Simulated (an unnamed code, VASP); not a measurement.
**Two plane-wave programs on SnO**

```
Sn O
1.0
     3.27113    0.00000    0.00000
     0.00000    5.67410    0.00000
     0.00000    0.00000    4.22197
Sn O
2 2
Direct
  0.00000 0.23191 0.51314
  0.50000 0.76809 0.01314
  0.00000 0.89125 0.73686
  0.50000 0.10875 0.23686
```

Change from the starting cell: strain -0.0250 x Voigt [1, 0, 0, 0, 0, 0], atoms carried along.

Alike in both runs: task single point; functional r2SCAN; k mesh 8 × 6 × 6; occupations gaussian, width 0.05 eV; no spin polarisation.

```csv
,VASP,unnamed code
version,VASP 6.6.1,unnamed code
potentials or method,"VASP PAW PBE potentials, release 64 (Sn_d, O)","scalar-relativistic, plane waves, PAW"
plane-wave cutoff (eV),520,500
valence electrons in the cell,40,40
```

```csv
,VASP,unnamed code,unnamed code less VASP
gap on the k mesh at the Fermi level (eV),1.73,1.75,+0.014
least direct gap on the mesh (eV),2.27,2.29,+0.015
pressure (GPa),-0.3,-0.8,-0.46
"traceless stress, the component that is largest in VASP (GPa)",0.96,0.86,-0.096
rms of the force components (eV/Å),0.136,0.172,+0.0360
```

VASP's potentials were made for PBE, not for r2SCAN. Atom by atom the forces differ by 0.058 eV/Å (rms over components).

Cost of the runs:

|  | VASP | unnamed code |
| --- | --- | --- |
| wall time | not given | 50 s |
| run on | 1 core | 1 thread |
| processor | Intel Xeon 6975P-C (Granite Rapids) | Intel Xeon at 2.5 GHz (Skylake/Cascade Lake) |
| launch command | `mpirun -np 1 vasp_std > vasp.out` | `dft run input.yaml --threads 1 --pin off --max-ram 2560MiB --backend cpu --events-out ev --progress --plain --runs-dir out` |

Each run was timed once on a host shared with other jobs, which can slow it. A time includes anything else that the run computed. The unnamed code was a development build.
